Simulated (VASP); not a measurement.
# C (Fmmm) in VASP: notebook

The runs below take C through single point, with PBE.

Program: VASP 6.6.1. These are calculated values, not measurements. Logs are shortened: lines on timing, memory, paths and dates and some standing lists are left out, and cuts for length are marked.

### 1 The cell of the first run

The structure is orthorhombic, space group Fmmm (No. 69). Conventional cell: a = 2.456 Å, b = 4.254 Å, c = 6.562 Å, α = 90.00°, β = 90.00°, γ = 90.00°. C (site symmetry m2m) has 3 C at 1.42 Å within 1.9 Å.

### 2 Single point, PBE (zz strain of -2 %)

Input file INCAR:

```
PREC = Accurate
ENCUT = 520
EDIFF = 1E-7
ISMEAR = -1
SIGMA = 0.05
LREAL = F
LASPH = T
NELM = 100
ALGO = Normal
ISIF = 2
LWAVE = F
LCHARG = F
GGA = PE
NBANDS = 11
```

Input file KPOINTS:

```
Automatic mesh
0
Gamma
  18 18 18
```

Input file POSCAR:

```
C
1.0
    0.0000000000      2.1270000000      3.2810400000
    1.2280000000      0.0000000000      3.2810400000
    1.2280000000      2.1270000000      0.0000000000
C
2
Direct
    0.1666700000      0.8333300000      0.1666700000
    0.8333300000      0.1666700000      0.8333300000
```

Potentials or basis: VASP PAW PBE potentials, release 64 (C).

Command:

```bash
> cat potpaw_PBE.64/C/POTCAR > POTCAR
> mpirun -np 1 vasp_std > vasp.out
```

OUTCAR:

```text
PREC = Accurate
   ENCUT = 520
   EDIFF = 1E-7
   ISMEAR = -1
   LREAL = F
   LASPH = T
   NELM = 100
   ISIF = 2
   GGA = PE

 ion  position               nearest neighbor table
   1  0.167  0.833  0.167-   2 1.42   2 1.42   2 1.42
   2  0.833  0.167  0.833-   1 1.42   1 1.42   1 1.42

  LATTYP: Found a face centered orthorhombic cell.
 ALAT       =     2.4560000000
 B/A-ratio  =     1.7320846906
 C/A-ratio  =     2.6718566775

  Lattice vectors:

 A1 = (   0.0000000000,   2.1270000000,   3.2810400000)
 A2 = (   1.2280000000,   0.0000000000,   3.2810400000)
 A3 = (   1.2280000000,   2.1270000000,   0.0000000000)

Analysis of symmetry for initial positions (statically):
=====================================================================
 Subroutine PRICEL returns:
 Original cell was already a primitive cell.

 Routine SETGRP: Setting up the symmetry group for a
 face centered orthorhombic supercell.

 Subroutine GETGRP returns: Found  8 space group operations
 (whereof  8 operations were pure point group operations)
 out of a pool of  8 trial point group operations.

The static configuration has the point symmetry D_2h.

Analysis of symmetry for dynamics (positions and initial velocities):
=====================================================================
 Subroutine PRICEL returns:
 Original cell was already a primitive cell.

 Routine SETGRP: Setting up the symmetry group for a
 face centered orthorhombic supercell.

 Subroutine GETGRP returns: Found  8 space group operations
 (whereof  8 operations were pure point group operations)
 out of a pool of  8 trial point group operations.

The dynamic configuration has the point symmetry D_2h.

 Subroutine INISYM returns: Found  8 space group operations
 (whereof  8 operations are pure point group operations),
 and found     1 'primitive' translations

----------------------------------------------------------------------------------------

                                     Primitive cell

  volume of cell :      17.1399

  direct lattice vectors                    reciprocal lattice vectors
     0.000000000  2.127000000  3.281040000    -0.407166124  0.235072873  0.152390705
     1.228000000  0.000000000  3.281040000     0.407166124 -0.235072873  0.152390705
     1.228000000  2.127000000  0.000000000     0.407166124  0.235072873 -0.152390705

  length of vectors
     3.910160161  3.503313786  2.456036034     0.494233179  0.494233179  0.494233179

  position of ions in fractional coordinates (direct lattice)
     0.166670000  0.833330000  0.166670000
     0.833330000  0.166670000  0.833330000

  ion indices of the primitive-cell ions
   primitive index   ion index
                 1           1
                 2           2

----------------------------------------------------------------------------------------

 KPOINTS: Automatic mesh

Automatic generation of k-mesh.
 Grid dimensions read from file:
 generate k-points for:   18   18   18

 Generating k-lattice:

  Cartesian coordinates                     Fractional coordinates (reciprocal lattice)
    -0.022620340  0.013059604  0.008466150     0.055555556  0.000000000  0.000000000
     0.022620340 -0.013059604  0.008466150     0.000000000  0.055555556  0.000000000
     0.022620340  0.013059604 -0.008466150    -0.000000000 -0.000000000  0.055555556

  Length of vectors
     0.027457399  0.027457399  0.027457399

  Shift w.r.t. Gamma in fractional coordinates (k-lattice)
     0.000000000  0.000000000  0.000000000

 Subroutine IBZKPT returns following result:
 ===========================================

 Found    865 irreducible k-points:

 Following reciprocal coordinates:
            Coordinates               Weight
  0.000000  0.000000  0.000000      1.000000
  0.055556  0.000000  0.000000      8.000000
  0.111111  0.000000  0.000000      8.000000
  0.166667  0.000000  0.000000      8.000000
  0.222222  0.000000 -0.000000      8.000000
  0.277778  0.000000  0.000000      8.000000
[... 16 lines left out ...]
 -0.277778  0.055556  0.000000      8.000000
 -0.222222  0.055556  0.000000      8.000000
 [... further k-points ...]
   k-points           NKPTS =    865   k-points in BZ     NKDIM =    865   number of bands    NBANDS=     11
   number of dos      NEDOS =    301   number of ions     NIONS =      2
   total plane-waves  NPLWV =  15120
   dimension x,y,z NGX =    30 NGY =   28 NGZ =   18
   dimension x,y,z NGXF=    60 NGYF=   56 NGZF=   36
   ions per type =               2
   NGX,Y,Z   is equivalent  to a cutoff of  12.75, 13.29, 12.18 a.u.
   NGXF,Y,Z  is equivalent  to a cutoff of  25.51, 26.57, 24.37 a.u.
 SYSTEM =  unknown system
   PREC   = accura    normal or accurate (medium, high low for compatibility)
   ISTART =      0    job   : 0-new  1-cont  2-samecut
   ICHARG =      2    charge: 1-file 2-atom 10-const
   ISPIN  =      1    spin polarized calculation?
   LNONCOLLINEAR =      F non collinear calculations
   LSORBIT =      F    spin-orbit coupling
   LASPH  =      T    aspherical Exc in radial PAW
   ENCUT  =  520.0 eV  38.22 Ry    6.18 a.u.   7.27  6.51  4.57*2*pi/ulx,y,z
   NELM   =    100;   NELMIN=  2; NELMDL= -5     # of ELM steps
   EDIFF  = 0.1E-06   stopping-criterion for ELM
   LREAL  =      F    real-space projection
   EDIFFG = 0.1E-05   stopping-criterion for IOM
   NSW    =      0    number of steps for IOM
   IBRION =     -1    ionic relax: 0-MD 1-quasi-New 2-CG
   NFREE  =      0    steps in history (QN), initial steepest desc. (CG)
   ISIF   =      2    stress and relaxation
   ISYM   =      2    0-nonsym 1-usesym 2-fastsym
   POTIM  = 0.5000    time-step for ionic-motion
   TEBEG  =    0.0;   TEEND  =   0.0 temperature during run
   PSTRESS=    0.0 pullay stress
   NELECT =       8.0000    total number of electrons
   NUPDOWN=      -1.0000    fix difference up-down
   EMIN   =  10.00;   EMAX   =-10.00  energy-range for DOS
   EFERMI =   0.00;   METHOD = LEGACY
   ISMEAR =    -1;   SIGMA  =   0.05  broadening in eV -4-tet -1-fermi 0-gaus
   EFERMI_NEDOS =   21; number of points for ismear=-14 and -15
   IALGO  =     38    algorithm
   IMIX   =      4    mixing-type and parameters
     AMIX     =   0.40;   BMIX     =  1.00
     AMIX_MAG =   1.60;   BMIX_MAG =  1.00
  volume/ion in A,a.u.               =       8.57        57.83
  Fermi-wavevector in a.u.,A,eV,Ry     =   1.269899  2.399760 21.941332  1.612642
  Thomas-Fermi vector in A             =   2.402915
   LORBIT       =      0    0 simple, 1 ext, 2 COOP (PROOUT), +10 PAW based schemes
   GGA     = PE    functional components
   LHFCALC =     F    Hartree Fock is set to
   AEXX    =    0.0000 exact exchange contribution
   IVDW    =     0    specifies the selected vdW correction
   LEPSILON=     F    determine dielectric tensor
   LRPA    =     F    only Hartree local field effects (RPA)
 non-spin polarized calculation
  energy-cutoff  :      520.00
  volume of cell :       17.14
 maximum number of plane-waves:       476
 NGX is ok and might be reduce to    30

 number of electron       8.0000000 magnetization

 Free energy of the ion-electron system (eV)
  ---------------------------------------------------
  ext. energy  EPLUGINS =         0.00000000
  ---------------------------------------------------
  free energy    TOTEN  =       -18.40580655 eV

  energy without entropy =      -18.40560099  energy(sigma->0) =      -18.40570377

 E-fermi :   4.9486     XC(G=0): -10.4974

 val. band max:        4.9030254479   @ k =  -0.2778   0.0556   0.3333
 cond. band min:       4.9913214967   @ k =  -0.2222   0.1111   0.3333
 fundamental gap:      0.0882960488
 Fermi energy:         4.9486419264

 k-point     1 :       0.0000    0.0000    0.0000
  band No.  band energies     occupation
      1     -14.8187      2.00000
      2      -1.5455      2.00000
      3       1.9390      2.00000
      4       1.9699      2.00000
      5       9.3850      0.00000
      6      13.3463      0.00000
      7      13.4322      0.00000
      8      16.4588      0.00000
      9      17.8290      0.00000
     10      27.7374      0.00000
     11      31.2925      0.00000

 k-point     2 :       0.0556    0.0000    0.0000
  band No.  band energies     occupation
      1     -14.7421      2.00000
      2      -1.4824      2.00000
      3       1.6649      2.00000
      4       1.7897      2.00000
      5       9.5147      0.00000
      6      13.4439      0.00000
      7      13.6934      0.00000
      8      16.1809      0.00000
      9      17.9659      0.00000
     10      27.9848      0.00000
     11      30.2309      0.00000

 k-point     3 :       0.1111    0.0000    0.0000
  band No.  band energies     occupation
      1     -14.5123      2.00000
      2      -1.2923      2.00000
      3       0.8518      2.00000
      4       1.3678      2.00000
      5       9.9014      0.00000
      6      13.4941      0.00000
      7      14.5871      0.00000
      8      15.3936      0.00000
      9      18.4061      0.00000
     10      28.1959      0.00000
     11      28.7390      0.00000

 k-point     4 :       0.1667    0.0000    0.0000
  band No.  band energies     occupation
      1     -14.1312      2.00000
      2      -0.9731      2.00000
      3      -0.3207      2.00000
      4       0.8019      2.00000
      5      10.5348      0.00000
      6      13.4412      0.00000
      7      14.2137      0.00000
      8      15.9370      0.00000
      9      19.1610      0.00000
     10      26.3840      0.00000
     11      29.5538      0.00000

 k-point     5 :       0.2222    0.0000   -0.0000
  band No.  band energies     occupation
      1     -13.6014      2.00000
      2      -1.6977      2.00000
      3      -0.5233      2.00000
      4       0.2010      2.00000
      5      11.3799      0.00000
      6      12.7965      0.00000
      7      13.2912      0.00000
      8      17.6007      0.00000
      9      20.1385      0.00000
     10      24.8299      0.00000
     11      29.1035      0.00000
[... 211 lines left out ...]
 k-point    21 :      -0.3889    0.0556    0.0000
  band No.  band energies     occupation
      1     -10.1793      2.00000
      2      -7.4056      2.00000
      3      -1.3967      2.00000
      4       2.4059      2.00000
      5       6.9771      0.00000
      6      12.4881      0.00000
      7      16.0760      0.00000
      8      20.0783      0.00000
      9      24.4268      0.00000
     10      24.5729      0.00000
     11      26.8008      0.00000

 k-point    22 :      -0.3333    0.0556    0.0000
  band No.  band energies     occupation
      1     -11.2167      2.00000
      2      -6.0629      2.00000
      3      -1.1800      2.00000
      4       1.7738      2.00000
      5       8.0775      0.00000
      6      12.5878      0.00000
      7      14.6102      0.00000
      8      20.9917      0.00000
      9      23.1863      0.00000
     10      23.8403      0.00000
     11      27.0959      0.00000

 k-point    23 :      -0.2778    0.0556    0.0000
  band No.  band energies     occupation
      1     -12.1534      2.00000
      2      -4.6266      2.00000
      3      -0.8285      2.00000
      4       1.0236      2.00000
      5       9.5279      0.00000
      6      12.6596      0.00000
      7      13.3414      0.00000
      8      21.3692      0.00000
      9      21.7564      0.00000
     10      23.0249      0.00000
     11      27.6126      0.00000

 k-point    24 :      -0.2222    0.0556    0.0000
  band No.  band energies     occupation
      1     -12.9608      2.00000
      2      -3.1505      2.00000
      3      -0.3586      2.00000
      4       0.3124      2.00000
      5      11.0982      0.00000
      6      11.9379      0.00000
      7      13.0993      0.00000
      8      19.4587      0.00000
      9      21.2894      0.00000
     10      23.4098      0.00000
     11      28.3232      0.00000

 [... further k-points ...]

------------------------ aborting loop because EDIFF is reached ----------------------------------------

  FORCE on cell =-STRESS in cart. coord.  units (eV):
  Direction    XX          YY          ZZ          XY          YZ          ZX
  --------------------------------------------------------------------------------------
  -------------------------------------------------------------------------------------
  Total        0.6399170      0.5714792      0.5258898     -0.0000000      0.0000000      0.0000000
  in kB       59.8173039     53.4199738     49.1584268     -0.0000000      0.0000000      0.0000000
  external PRESSURE =      54.1319015 kB  Pullay stress =       0.0000000 kB

 VOLUME and BASIS-vectors are now :
 -----------------------------------------------------------------------------
  energy-cutoff  :      520.00
  volume of cell :       17.14
      direct lattice vectors                 reciprocal lattice vectors
     0.000000000  2.127000000  3.281040000    -0.407166124  0.235072873  0.152390705
     1.228000000  0.000000000  3.281040000     0.407166124 -0.235072873  0.152390705
     1.228000000  2.127000000  0.000000000     0.407166124  0.235072873 -0.152390705

 POSITION                                       TOTAL-FORCE (eV/Angst)
 -----------------------------------------------------------------------------------
      1.22800      0.70901      3.28104         0.000000      0.003712      0.000000
      1.22800      3.54499      3.28104         0.000000     -0.003712      0.000000
 -----------------------------------------------------------------------------------
    total drift:                               -0.000000     -0.000000     -0.000000

  FREE ENERGIE OF THE ION-ELECTRON SYSTEM (eV)
  ---------------------------------------------------
  free  energy   TOTEN  =       -18.4058065544 eV

  energy  without entropy=      -18.4056009860  energy(sigma->0) =      -18.40570377
```

Run time: 90 s. Hardware: 1 thread of Intel Xeon 6975P-C (Granite Rapids), shared host; peak memory 0.23 GiB.

What came out:

```
Free energy   : -18.4058 eV
Pressure      : 5.4 GPa
Largest force : 0.004 eV/Å
```

Forces in eV/Å, atoms in the order of the input:
```
C    0.000  0.004  0.000
C    0.000 -0.004  0.000
```

Caveat: the cell differs from its parent crystal (zz strain of -2 %); the cell stands under pressure; this functional lacks dispersion, which binds layers or chains, so the pressure and a relaxed spacing across them are unreliable.

### 3 Single point, PBE (zz strain of +1 %)

Input file INCAR:

```
  PREC = Accurate
  ENCUT = 520
  EDIFF = 1E-6
  ISMEAR = -1
  SIGMA = 0.05
  LREAL = False
  LASPH = True
  NELM = 80
  ALGO = Normal
  ISIF = 2
  LWAVE = False
  LCHARG = True
  GGA = PE
  LELF = True
  LVHAR = True
  NBANDS = 11
```

Input file KPOINTS:

```
regular mesh
0
Gamma
  18 18 18
```

Input file POSCAR:

```
C
1.0
    0.0000000000      2.1270000000      3.3814800000
    1.2280000000      0.0000000000      3.3814800000
    1.2280000000      2.1270000000      0.0000000000
C
2
Direct
    0.1666700000      0.8333300000      0.1666700000
    0.8333300000      0.1666700000      0.8333300000
```

Potentials or basis: VASP PAW PBE potentials, release 64 (C).

Command:

```bash
> cat potpaw_PBE.64/C/POTCAR > POTCAR
> mpirun -np 1 vasp_std > vasp.out
```

Wall time 76 s (1 thread of Intel Xeon 6975P-C (Granite Rapids), shared host); peak memory 0.24 GiB.

It converged, with:

```
Free energy   : -18.4197 eV
Pressure      : 4.9 GPa
Largest force : 0.003 eV/Å
```

Forces on the atoms (eV/Å):
```
C    0.000  0.003  0.000
C    0.000 -0.003  0.000
```

Stress tensor (GPa, compression positive):
```
5.85 0.00 0.00
0.00 5.39 0.00
0.00 0.00 3.41
```

Caveat: the cell differs from its parent crystal (zz strain of +1 %); the cell stands under pressure; this functional lacks dispersion, which binds layers or chains, so the pressure and a relaxed spacing across them are unreliable.

### 4 Single point, PBE (zz strain of +3 %)

Input file INCAR:

```
SYSTEM = C
ALGO     = Normal         ! electronic algorithm
EDIFF    = 1E-6           ! SCF threshold, eV
ENCUT    = 520            ! plane-wave cutoff, eV
GGA      = PE             ! functional
ISIF     = 2              ! what is computed and relaxed
ISMEAR   = -1             ! smearing method
LASPH    = .TRUE.         ! aspherical terms in the spheres
LCHARG   = .FALSE.        ! write CHGCAR
LREAL    = .FALSE.        ! projectors in reciprocal space
LWAVE    = .FALSE.        ! write WAVECAR
NBANDS   = 11             ! bands
NELM     = 100            ! most SCF steps
PREC     = Accurate       ! precision mode
SIGMA    = 0.05           ! smearing width, eV
```

Input file KPOINTS:

```
k-points
0
G
  18 18 18
  0 0 0
```

Input file POSCAR:

```
C
1.0
    0.0000000000      2.1270000000      3.4484400000
    1.2280000000      0.0000000000      3.4484400000
    1.2280000000      2.1270000000      0.0000000000
C
2
Direct
    0.1666700000      0.8333300000      0.1666700000
    0.8333300000      0.1666700000      0.8333300000
```

Command:

```bash
> cat potpaw_PBE.64/C/POTCAR > POTCAR
> mpirun -np 1 vasp_std > vasp.out
```

Run time: 76 s. Hardware: 1 thread of Intel Xeon 6975P-C (Granite Rapids), shared host; peak memory 0.24 GiB.

The run converged. Its results:

| Item | Value |
| --- | --- |
| Free energy | -18.4266 eV |
| Pressure | 4.6 GPa |

Forces in eV/Å, atoms in the order of the input:
```
C    0.000  0.002  0.000
C    0.000 -0.002  0.000
```

Stress tensor (GPa, compression positive):
```
5.77 0.00 0.00
0.00 5.40 0.00
0.00 0.00 2.67
```

Caveat: the cell differs from its parent crystal (zz strain of +3 %); the cell stands under pressure; this functional lacks dispersion, which binds layers or chains, so the pressure and a relaxed spacing across them are unreliable.

### 5 Summary

| cell | pressure (GPa) |
| --- | --- |
| a = 3.910, b = 3.503, c = 2.456 Å, angles 79.9, 61.9, 38.2°, 2 atoms | 5.4 |
| a = 3.995, b = 3.598, c = 2.456 Å, angles 80.2, 62.5, 37.3°, 2 atoms | 4.9 |
| a = 4.052, b = 3.661, c = 2.456 Å, angles 80.3, 63.0, 36.7°, 2 atoms | 4.6 |

Alike in all rows: task single point; level PBE; potentials or basis VASP PAW PBE potentials, release 64 (C); no spin polarisation; k mesh 18 × 18 × 18; cutoff (eV) 520; smearing fermi-dirac 0.05 eV.

Caveats: the cell stands under pressure; this functional lacks dispersion, which binds layers or chains, so the pressure and a relaxed spacing across them are unreliable.

Absolute energies hang on the potentials; compare differences alone.
